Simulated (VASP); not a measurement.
# Be2CdSe3 (P4/mmm) in VASP: a series of runs

Runs on Be2CdSe3. Level: PBE. Tasks: single point.

Everything below comes from runs of VASP 6.6.1. Logs are shortened: lines on timing, memory, paths and dates and some standing lists are left out, and cuts for length are marked.

### 1 The cell of the first run

It takes space group P4/mmm (No. 123, tetragonal). The conventional cell has a = 4.449 Å, b = 4.449 Å, c = 7.976 Å, α = 90.00°, β = 90.00°, γ = 90.00°. Within 2.9 Å of Be (site symmetry mmm) lie 6 Se at 2.22 to 2.70 Å. Cd (site symmetry 4/mmm) has 2 Se at 2.45 Å within 3.2 Å. Se (site symmetry 4mm) has 1 Cd at 2.45 Å and 4 Be at 2.70 Å and 1 Se at 3.07 Å within 3.2 Å. Se (site symmetry 4/mmm) has 4 Be at 2.22 Å within 2.9 Å.

The cell was generated, and may not be a known phase.

### 2 Single point, PBE

Contents of INCAR:

```
SYSTEM = Be2CdSe3
ALGO     = Normal         ! electronic algorithm
EDIFF    = 1E-6           ! SCF threshold, eV
ENCUT    = 600            ! plane-wave cutoff, eV
GGA      = PE             ! functional
GGA_COMPAT= .False.      
ISIF     = 2              ! what is computed and relaxed
ISMEAR   = 0              ! smearing method
LASPH    = .True.         ! aspherical terms in the spheres
LCHARG   = .False.        ! write CHGCAR
LREAL    = .False.        ! projectors in reciprocal space
LWAVE    = .False.        ! write WAVECAR
NBANDS   = 26             ! bands
NELM     = 120            ! most SCF steps
PREC     = Accurate       ! precision mode
SIGMA    = 0.15           ! smearing width, eV
```

Contents of KPOINTS:

```
k-points
0
Gamma
  3 3 2
  0 0 0
```

Contents of POSCAR:

```
Be2CdSe3
1.0
    4.4492458420      0.0000000000      0.0000000000
    0.0000000000      4.4492458420      0.0000000000
    0.0000000000      0.0000000000      7.9760178571
Be Cd Se
2 1 3
Direct
    0.0000000000      0.5000000000      0.5000000000
    0.5000000000      0.0000000000      0.5000000000
    0.0000000000      0.0000000000      0.0000000000
    0.0000000000      0.0000000000      0.6924119893
    0.0000000000      0.0000000000      0.3075880107
    0.5000000000      0.5000000000      0.5000000000
```

Potentials or basis: VASP PAW PBE potentials, release 64 (Be, Cd, Se).

The run is started by

```sh
cat potpaw_PBE.64/Be/POTCAR potpaw_PBE.64/Cd/POTCAR potpaw_PBE.64/Se/POTCAR > POTCAR
mpirun -np 1 vasp_std > vasp.out
```

OUTCAR:

```text
SYSTEM = Be2CdSe3
   EDIFF = 1E-6
   ENCUT = 600
   GGA = PE
   ISIF = 2
   ISMEAR = 0
   LASPH = .True.
   LREAL = .False.
   NELM = 120
   PREC = Accurate

 ion  position               nearest neighbor table
   1  0.000  0.500  0.500-   6 2.22   6 2.22
   2  0.500  0.000  0.500-   6 2.22   6 2.22
   3  0.000  0.000  0.000-   4 2.45   5 2.45
   4  0.000  0.000  0.692-   3 2.45
   5  0.000  0.000  0.308-   3 2.45
   6  0.500  0.500  0.500-   1 2.22   2 2.22   2 2.22   1 2.22

  LATTYP: Found a simple tetragonal cell.
 ALAT       =     4.4492458420
 C/A-ratio  =     1.7926673734

  Lattice vectors:

 A1 = (   4.4492458420,   0.0000000000,   0.0000000000)
 A2 = (   0.0000000000,   4.4492458420,   0.0000000000)
 A3 = (   0.0000000000,   0.0000000000,   7.9760178571)

Analysis of symmetry for initial positions (statically):
=====================================================================
 Subroutine PRICEL returns:
 Original cell was already a primitive cell.

 Routine SETGRP: Setting up the symmetry group for a
 simple tetragonal supercell.

 Subroutine GETGRP returns: Found 16 space group operations
 (whereof 16 operations were pure point group operations)
 out of a pool of 16 trial point group operations.

The static configuration has the point symmetry D_4h.

Analysis of symmetry for dynamics (positions and initial velocities):
=====================================================================
 Subroutine PRICEL returns:
 Original cell was already a primitive cell.

 Routine SETGRP: Setting up the symmetry group for a
 simple tetragonal supercell.

 Subroutine GETGRP returns: Found 16 space group operations
 (whereof 16 operations were pure point group operations)
 out of a pool of 16 trial point group operations.

The dynamic configuration has the point symmetry D_4h.

 Subroutine INISYM returns: Found 16 space group operations
 (whereof 16 operations are pure point group operations),
 and found     1 'primitive' translations

----------------------------------------------------------------------------------------

                                     Primitive cell

  volume of cell :     157.8916

  direct lattice vectors                    reciprocal lattice vectors
     4.449245842  0.000000000  0.000000000     0.224757192  0.000000000  0.000000000
     0.000000000  4.449245842  0.000000000     0.000000000  0.224757192  0.000000000
     0.000000000  0.000000000  7.976017857     0.000000000  0.000000000  0.125375848

  length of vectors
     4.449245842  4.449245842  7.976017857     0.224757192  0.224757192  0.125375848

  position of ions in fractional coordinates (direct lattice)
     0.000000000  0.500000000  0.500000000
     0.500000000  0.000000000  0.500000000
     0.000000000  0.000000000  0.000000000
     0.000000000  0.000000000  0.692411989
     0.000000000  0.000000000  0.307588011
     0.500000000  0.500000000  0.500000000

  ion indices of the primitive-cell ions
   primitive index   ion index
                 1           1
                 2           2
                 3           3
                 4           4
                 5           5
                 6           6

----------------------------------------------------------------------------------------

 KPOINTS: k-points

Automatic generation of k-mesh.
 Grid dimensions read from file:
 generate k-points for:    3    3    2

 Generating k-lattice:

  Cartesian coordinates                     Fractional coordinates (reciprocal lattice)
     0.074919064  0.000000000  0.000000000     0.333333333  0.000000000  0.000000000
     0.000000000  0.074919064  0.000000000     0.000000000  0.333333333  0.000000000
     0.000000000  0.000000000  0.062687924     0.000000000  0.000000000  0.500000000

  Length of vectors
     0.074919064  0.074919064  0.062687924

  Shift w.r.t. Gamma in fractional coordinates (k-lattice)
     0.000000000  0.000000000  0.000000000

 Subroutine IBZKPT returns following result:
 ===========================================

 Found      6 irreducible k-points:

 Following reciprocal coordinates:
            Coordinates               Weight
  0.000000  0.000000  0.000000      1.000000
  0.333333  0.000000  0.000000      4.000000
  0.333333  0.333333  0.000000      4.000000
  0.000000  0.000000  0.500000      1.000000
  0.333333  0.000000  0.500000      4.000000
  0.333333  0.333333  0.500000      4.000000
   k-points           NKPTS =      6   k-points in BZ     NKDIM =      6   number of bands    NBANDS=     26
   number of dos      NEDOS =    301   number of ions     NIONS =      6
   total plane-waves  NPLWV =  82944
   dimension x,y,z NGX =    36 NGY =   36 NGZ =   64
   dimension x,y,z NGXF=    72 NGYF=   72 NGZF=  128
   ions per type =               2   1   3
   NGX,Y,Z   is equivalent  to a cutoff of  13.45, 13.45, 13.34 a.u.
   NGXF,Y,Z  is equivalent  to a cutoff of  26.90, 26.90, 26.68 a.u.
 SYSTEM =  Be2CdSe3
   PREC   = accura    normal or accurate (medium, high low for compatibility)
   ISTART =      0    job   : 0-new  1-cont  2-samecut
   ICHARG =      2    charge: 1-file 2-atom 10-const
   ISPIN  =      1    spin polarized calculation?
   LNONCOLLINEAR =      F non collinear calculations
   LSORBIT =      F    spin-orbit coupling
   LASPH  =      T    aspherical Exc in radial PAW
   ENCUT  =  600.0 eV  44.10 Ry    6.64 a.u.   8.89  8.89 15.93*2*pi/ulx,y,z
   NELM   =    120;   NELMIN=  2; NELMDL= -5     # of ELM steps
   EDIFF  = 0.1E-05   stopping-criterion for ELM
   LREAL  =      F    real-space projection
   EDIFFG = 0.1E-04   stopping-criterion for IOM
   NSW    =      0    number of steps for IOM
   IBRION =     -1    ionic relax: 0-MD 1-quasi-New 2-CG
   NFREE  =      0    steps in history (QN), initial steepest desc. (CG)
   ISIF   =      2    stress and relaxation
   ISYM   =      2    0-nonsym 1-usesym 2-fastsym
   POTIM  = 0.5000    time-step for ionic-motion
   TEBEG  =    0.0;   TEEND  =   0.0 temperature during run
   PSTRESS=    0.0 pullay stress
   NELECT =      34.0000    total number of electrons
   NUPDOWN=      -1.0000    fix difference up-down
   EMIN   =  10.00;   EMAX   =-10.00  energy-range for DOS
   EFERMI =   0.00;   METHOD = LEGACY
   ISMEAR =     0;   SIGMA  =   0.15  broadening in eV -4-tet -1-fermi 0-gaus
   EFERMI_NEDOS =   21; number of points for ismear=-14 and -15
   IALGO  =     38    algorithm
   IMIX   =      4    mixing-type and parameters
     AMIX     =   0.40;   BMIX     =  1.00
     AMIX_MAG =   1.60;   BMIX_MAG =  1.00
  volume/ion in A,a.u.               =      26.32       177.58
  Fermi-wavevector in a.u.,A,eV,Ry     =   0.981254  1.854301 13.100501  0.962860
  Thomas-Fermi vector in A             =   2.112247
   LORBIT       =      0    0 simple, 1 ext, 2 COOP (PROOUT), +10 PAW based schemes
   GGA     = PE    functional components
   LHFCALC =     F    Hartree Fock is set to
   AEXX    =    0.0000 exact exchange contribution
   IVDW    =     0    specifies the selected vdW correction
   LEPSILON=     F    determine dielectric tensor
   LRPA    =     F    only Hartree local field effects (RPA)
 non-spin polarized calculation
 Gauss-broadening in eV      SIGMA  =   0.15
  energy-cutoff  :      600.00
  volume of cell :      157.89
 maximum number of plane-waves:      5284
 NGX is ok and might be reduce to    36

 number of electron      34.0000009 magnetization

 Free energy of the ion-electron system (eV)
  ---------------------------------------------------
  ext. energy  EPLUGINS =         0.00000000
  ---------------------------------------------------
  free energy    TOTEN  =       -18.79275262 eV

  energy without entropy =      -18.77343143  energy(sigma->0) =      -18.78309202

 E-fermi :   1.6494     XC(G=0):  -7.9621

 val. band max:        1.5334684954   @ k =   0.3333   0.0000   0.0000
 cond. band min:       1.7244595171   @ k =   0.0000   0.0000   0.0000
 fundamental gap:      0.1909910217
 Fermi energy:         1.6494494070

 k-point     1 :       0.0000    0.0000    0.0000
  band No.  band energies     occupation
      1     -12.5123      2.00000
      2     -10.6620      2.00000
      3     -10.6124      2.00000
      4      -7.5610      2.00000
      5      -7.4495      2.00000
      6      -7.4495      2.00000
[... 18 lines left out ...]
     25       7.1660      0.00000
     26       8.4283      0.00000

 k-point     2 :       0.3333    0.0000    0.0000
  band No.  band energies     occupation
      1     -12.0951      2.00000
      2     -11.1597      2.00000
      3     -10.5153      2.00000
      4      -7.6963      2.00000
      5      -7.4698      2.00000
      6      -7.4479      2.00000
[... 18 lines left out ...]
     25       7.8642      0.00000
     26       8.0699      0.00000

 k-point     3 :       0.3333    0.3333    0.0000
  band No.  band energies     occupation
      1     -11.8142      2.00000
      2     -11.3247      2.00000
      3     -10.4288      2.00000
      4      -7.6738      2.00000
      5      -7.4674      2.00000
      6      -7.4669      2.00000
[... 18 lines left out ...]
     25       7.0253      0.00000
     26       7.3842      0.00000

 k-point     4 :       0.0000    0.0000    0.5000
  band No.  band energies     occupation
      1     -12.4259      2.00000
      2     -11.0848      2.00000
      3     -10.3703      2.00000
      4      -7.4516      2.00000
      5      -7.4516      2.00000
      6      -7.4348      2.00000
[... 18 lines left out ...]
     25       6.8291      0.00000
     26       7.4878      0.00000

 k-point     5 :       0.3333    0.0000    0.5000
  band No.  band energies     occupation
      1     -11.9925      2.00000
      2     -11.0082      2.00000
      3     -10.9583      2.00000
      4      -7.4689      2.00000
      5      -7.4494      2.00000
      6      -7.4106      2.00000
[... 18 lines left out ...]
     25       7.1057      0.00000
     26       7.8735      0.00000

 k-point     6 :       0.3333    0.3333    0.5000
  band No.  band energies     occupation
      1     -11.7060      2.00000
      2     -11.1299      2.00000
      3     -10.9402      2.00000
      4      -7.4711      2.00000
      5      -7.4685      2.00000
      6      -7.4007      2.00000
[... 18 lines left out ...]
     25       6.9974      0.00000
     26       7.2458      0.00000

------------------------ aborting loop because EDIFF is reached ----------------------------------------

  FORCE on cell =-STRESS in cart. coord.  units (eV):
  Direction    XX          YY          ZZ          XY          YZ          ZX
  --------------------------------------------------------------------------------------
  -------------------------------------------------------------------------------------
  Total        0.6056496      0.6056496      0.9598596      0.0000000     -0.0000000      0.0000000
  in kB        6.1457243      6.1457243      9.7400098      0.0000000     -0.0000000      0.0000000
  external PRESSURE =       7.3438195 kB  Pullay stress =       0.0000000 kB

 VOLUME and BASIS-vectors are now :
 -----------------------------------------------------------------------------
  energy-cutoff  :      600.00
  volume of cell :      157.89
      direct lattice vectors                 reciprocal lattice vectors
     4.449245842  0.000000000  0.000000000     0.224757192  0.000000000  0.000000000
     0.000000000  4.449245842  0.000000000     0.000000000  0.224757192  0.000000000
     0.000000000  0.000000000  7.976017857     0.000000000  0.000000000  0.125375848

 POSITION                                       TOTAL-FORCE (eV/Angst)
 -----------------------------------------------------------------------------------
      0.00000      2.22462      3.98801         0.000000      0.000000      0.000000
      2.22462      0.00000      3.98801         0.000000      0.000000      0.000000
      0.00000      0.00000      0.00000         0.000000      0.000000      0.000000
      0.00000      0.00000      5.52269         0.000000     -0.000000     -0.110523
      0.00000      0.00000      2.45333        -0.000000     -0.000000      0.110523
      2.22462      2.22462      3.98801         0.000000      0.000000      0.000000
 -----------------------------------------------------------------------------------
    total drift:                                0.000000      0.000000      0.000000

  FREE ENERGIE OF THE ION-ELECTRON SYSTEM (eV)
  ---------------------------------------------------
  free  energy   TOTEN  =       -18.7927526185 eV

  energy  without entropy=      -18.7734314253  energy(sigma->0) =      -18.78309202
```

It took 50 s on 1 thread of Intel Xeon 8481C, shared host; peak memory 0.28 GiB.

What came out:

| Item | Value |
| --- | --- |
| Free energy | -18.7928 eV |
| Pressure | 0.7 GPa |
| Largest force | 0.111 eV/Å |
| Band gap on the k mesh | 0.19 eV (least direct gap 0.97 eV) |

Forces in eV/Å, atoms in the order of the input:
```
Be   0.000  0.000  0.000
Be   0.000  0.000  0.000
Cd   0.000  0.000  0.000
Se   0.000  0.000 -0.111
Se   0.000  0.000  0.111
Se   0.000  0.000  0.000
```

Caveat: the k points lie up to 0.47 Å⁻¹ apart; semilocal functionals underestimate gaps, and a narrow one can read as zero. A k mesh can miss the band edges.

(Part 1 of 2 ends here.)

The gap in the log of VASP goes by the Fermi energy; the results here count the filled bands.